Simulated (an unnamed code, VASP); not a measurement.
# One calculation of BaTiO3, two programs

File INCAR:

```
ALGO     = Normal         # electronic algorithm
EDIFF    = 1E-6           # SCF threshold, eV
ENCUT    = 1340           # plane-wave cutoff, eV
GGA      = PE             # functional
GGA_COMPAT= F            
ISIF     = 2              # what is computed and relaxed
ISMEAR   = 0              # smearing method
LASPH    = T              # aspherical terms in the spheres
LCHARG   = F              # write CHGCAR
LREAL    = F              # projectors in reciprocal space
LWAVE    = F              # write WAVECAR
NBANDS   = 28             # bands
NELM     = 120            # most SCF steps
PREC     = Accurate       # precision mode
SIGMA    = 0.05           # smearing width, eV
```

The input KPOINTS:

```
k-points
0
Gamma
  8 8 8
```

Contents of POSCAR:

```
BaTiO3
1.0
    4.0192318613      0.0000000000      0.0000000000
    0.0000000000      4.0192318613      0.0000000000
    0.0000000000      0.0000000000      4.0192813205
Ba Ti O
1 1 3
Direct
    0.0000000000      0.0000000000      0.0000000000
    0.5000000000      0.5000000000      0.5000000000
    0.5461818418      0.4538181582      0.0000000000
    0.5461818418     -0.0461818418      0.5000000000
    0.0461818418      0.4538181582      0.5000000000
```

Input for the unnamed code:

```yaml
crystal:
  lattice:
    - [4.0192318613, 0.0, 0.0]
    - [0.0, 4.0192318613, 0.0]
    - [0.0, 0.0, 4.0192813205]
  atoms:
    - { symbol: Ba, position: [0.0, 0.0, 0.0] }
    - { symbol: Ti, position: [0.5, 0.5, 0.5] }
    - { symbol: O, position: [0.5461818418, 0.4538181582, 0.0] }
    - { symbol: O, position: [0.5461818418, -0.0461818418, 0.5] }
    - { symbol: O, position: [0.0461818418, 0.4538181582, 0.5] }
basis:
  ecutwfc: 420
kpoints:
  mp_grid: { grid: [8, 8, 8] }
hamiltonian:
  xc: pbe
scf:
  occupations: { method: gaussian, width: 0.05 }
output:
  forces: true
  stress: true
  eigenvalues: true
```

Change from the starting cell: all O atoms moved +0.263 Å, as atom 3 along Cartesian [1 -1 0].

Alike in both runs: task single point; functional PBE; k mesh 8 × 8 × 8; occupations gaussian, width 0.05 eV; no spin polarisation.

|  | VASP | unnamed code |
| --- | --- | --- |
| version | VASP 6.6.1 | unnamed code |
| potentials or method | VASP PAW PBE potentials, release 64 (Ba_sv, Ti_sv, O_h) | scalar-relativistic, plane waves, PAW |
| plane-wave cutoff (eV) | 1340 | 420 |
| valence electrons in the cell | 40 | 40 |

|  | VASP | unnamed code | unnamed code less VASP |
| --- | --- | --- | --- |
| gap on the k mesh at the Fermi level (eV) | 2.41 | 2.44 | +0.034 |
| least direct gap on the mesh (eV) | 2.90 | 2.90 | +0.007 |
| pressure (GPa) | 6.2 | 4.6 | -1.63 |
| traceless stress, the component that is largest in VASP (GPa) | -3.20 | -3.11 | +0.085 |
| rms of the force components (eV/Å) | 0.347 | 0.295 | -0.0522 |

Atom by atom the forces differ by 0.055 eV/Å (rms over components).

Spin-orbit coupling is off throughout.

Time and hardware:

|  | unnamed code | VASP |
| --- | --- | --- |
| wall time | 24 s | not given |
| run on | 1 thread | 1 core |
| processor | AMD EPYC 7R43 (Zen 3) | Intel Xeon 6975P-C (Granite Rapids) |
| launch command | `dft run input.yaml --threads 1 --pin off --max-ram 2560MiB --backend cpu --events-out ev --progress --plain --runs-dir out` | `mpirun -np 1 vasp_std > vasp.out` |

Each run was timed once on a host shared with other jobs, which can slow it. A run may also have computed things that aren't shown. The unnamed code was a development build.
